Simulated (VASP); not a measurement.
Input of a VASP 6.6.1 run:

Contents of INCAR:

```
ALGO = Normal ; EDIFF = 1E-6
ENCUT = 520 ; GGA = PE
ISIF = 2 ; ISMEAR = 0
LASPH = True ; LCHARG = False
LREAL = Auto ; LWAVE = False
NBANDS = 72 ; NELM = 100
PREC = Accurate ; SIGMA = 0.05
```

File KPOINTS:

```
k-points
0
Gamma
  2 2 1
```

Contents of POSCAR:

```
Si10H4F
1.0
    7.6791800000      0.0000000000      0.0000000000
    0.0000000000      7.6791800000      0.0000000000
    0.0000000000      0.0000000000     18.2555000000
H Si F
8 20 2
Direct
    0.4093920184      0.0000000000      0.0547780121
    0.0906079816      0.0000000000      0.0547780121
    0.9093920184      0.0000000000      0.0547780121
    0.5906079816      0.0000000000      0.0547780121
    0.4093920184      0.5000000000      0.0547780121
    0.0906079816      0.5000000000      0.0547780121
    0.9093920184      0.5000000000      0.0547780121
    0.5906079816      0.5000000000      0.0547780121
    0.2500000000      0.0000000000      0.1021883816
    0.7500000000      0.0000000000      0.1021883816
    0.2500000000      0.5000000000      0.1021883816
    0.7500000000      0.5000000000      0.1021883816
    0.2591709011      0.2500570373      0.1739933719
    0.7515526397      0.2507184361      0.1725449864
    0.2493824862      0.7502816707      0.1784538358
    0.7445001940      0.7507905792      0.1799979732
    0.0035153493      0.2506547574      0.2423630687
    0.5075454671      0.2439332064      0.2494258717
   -0.0009047841      0.7535834555      0.2537965545
    0.4935968424      0.7574918155      0.2588629180
    0.0040624129      0.0148168164      0.3221721125
    0.4840018075      0.0122141947      0.3354521103
   -0.0041708880      0.4935485299      0.3234908384
    0.4988759216      0.4939296904      0.3270700337
    0.2316552028      0.0695796947      0.4092580866
    0.7549299535      0.0943559078      0.3888883350
    0.2451260421      0.3550846575      0.3672748487
    0.7490291932      0.4073768293      0.3900939443
    0.7572683542      0.4773845645      0.4742322040
    0.8134877682      0.0511316312      0.4731140204
```

Potentials or basis: VASP PAW PBE potentials, release 64 (H, Si, F).

The run is started by

```console
$ cat potpaw_PBE.64/H/POTCAR potpaw_PBE.64/Si/POTCAR potpaw_PBE.64/F/POTCAR > POTCAR
$ mpirun -np 1 vasp_std > vasp.out
```

Q: Predict the band gap on the k mesh.

A: 0.77 eV (least direct gap 0.87 eV).

Q: Predict the largest force.

A: 0.656 eV/Å.

Forces in eV/Å, atoms in the order of the input:
```
H   -0.623 -0.099 -0.026
H    0.612 -0.015  0.023
H   -0.620 -0.114  0.004
H    0.617 -0.061 -0.017
H   -0.646  0.111 -0.041
H    0.609  0.008  0.043
H   -0.617  0.128  0.027
H    0.636  0.092 -0.026
Si   0.098 -0.156 -0.026
Si  -0.077 -0.257 -0.027
Si   0.237  0.188  0.008
Si  -0.209  0.351 -0.030
Si  -0.038  0.003 -0.010
Si  -0.010  0.000  0.000
Si   0.010  0.001  0.005
Si   0.028  0.002 -0.003
Si  -0.018 -0.006  0.025
Si  -0.028  0.009 -0.049
Si   0.016  0.029  0.029
Si   0.036 -0.018 -0.028
Si   0.059  0.021  0.079
Si   0.120 -0.003 -0.085
Si  -0.014  0.008  0.008
Si   0.024 -0.015 -0.024
Si   0.187  0.017 -0.069
Si  -0.026 -0.006 -0.113
Si   0.013  0.046 -0.024
Si  -0.002 -0.081 -0.161
F   -0.013  0.083  0.179
F   -0.363 -0.265  0.329
```

Caveat: there is no dipole correction, which matters where the two faces differ.

Timing: the PBE single point behind this (30 atoms in its input) took 6 min of wall time on one MPI rank of Intel Xeon 6975P-C (Granite Rapids). The host was shared, so the time is rough.
